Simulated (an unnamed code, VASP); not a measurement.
**Eu3Te in VASP and in the unnamed code**

File INCAR:

```
SYSTEM = Eu3Te
PREC = Accurate
ENCUT = 690
EDIFF = 1E-6
ISMEAR = -1
SIGMA = 0.05
LREAL = .FALSE.
LASPH = .TRUE.
NELM = 300
ALGO = All
ISIF = 2
LWAVE = .FALSE.
LCHARG = .FALSE.
ISPIN = 2
MAGMOM = 7 7 7 0
LORBIT = 11
LMAXMIX = 6
GGA = PE
NBANDS = 40
GGA_COMPAT = .FALSE.
ISEARCH = 1
KPAR = 4
```

The input KPOINTS:

```
Automatic mesh
0
G
  5 5 5
  0 0 0
```

POSCAR

```
Eu3Te
1.0
    5.0861766877      0.0000000000      0.0000000000
    0.0000000000      5.0861766877      0.0000000000
    0.0000000000      0.0000000000      5.0861766877
Eu Te
3 1
Direct
    0.5000000000      0.5000000000      0.0000000000
    0.5000000000      0.0000000000      0.5000000000
    0.0000000000      0.5000000000      0.5000000000
    0.0000000000      0.0000000000      0.0000000000
```

The input input.yaml:

```yaml
crystal:
  lattice:
    - [5.0861766877, 0.0, 0.0]
    - [0.0, 5.0861766877, 0.0]
    - [0.0, 0.0, 5.0861766877]
  atoms:
    - { symbol: Eu, position: [0.5, 0.5, 0.0], spin: 7.0 }
    - { symbol: Eu, position: [0.5, 0.0, 0.5], spin: 7.0 }
    - { symbol: Eu, position: [0.0, 0.5, 0.5], spin: 7.0 }
    - { symbol: Te, position: [0.0, 0.0, 0.0] }
hamiltonian:
  xc: pbe
  pseudopotentials: { kind: paw }
magnetization:
  spin_polarized: true
kpoints:
  mp_grid: { grid: [5, 5, 5] }
scf:
  occupations: { method: fermi_dirac, width: 0.05 }
output:
  forces: true
  stress: true
  eigenvalues: true
```

Alike in both runs: task single point; functional PBE; k mesh 5 × 5 × 5; occupations fermi-dirac, width 0.05 eV; collinear spin.

|  | VASP | unnamed code |
| --- | --- | --- |
| version | VASP 6.6.1 | unnamed code |
| potentials or method | VASP PAW PBE potentials, release 64 (Eu, Te) | unnamed-code PAW |
| plane-wave cutoff (eV) | 690 | 420 |
| valence electrons in the cell | 57 | 67 |

```csv
,VASP,unnamed code,unnamed code less VASP
gap on the k mesh at the Fermi level (eV),none,none,-
pressure (GPa),-0.3,-0.1,+0.27
net moment per atom (μB),5.61,5.66,+0.049
size of the moment on the site where the two differ most (μB),6.76,7.19,+0.422
```

Site moments also hang on the region over which each program counts them. A gap of «none» marks a metal or a gap that the smearing closes. VASP's potentials hold 57 valence electrons a cell and the unnamed code's 67, so a difference there can come from the potentials and not from the codes.

Neither program's run includes spin-orbit coupling. Noted on VASP's run: too few bands were computed for a metal, which touches its energy and stress.

How long it took:

- unnamed code: 17 s of wall time on 2 threads of an Intel Xeon at 2.5 GHz (Skylake/Cascade Lake), started by `dft run input.yaml --threads 2 --pin off --max-ram 5120MiB --backend cpu --events-out ev --progress --plain --runs-dir out`.

Each time is that of a single run on a shared host, so it is rough. A run may also have computed things that aren't shown. The unnamed code was a development build. These times show the scale of the cost.
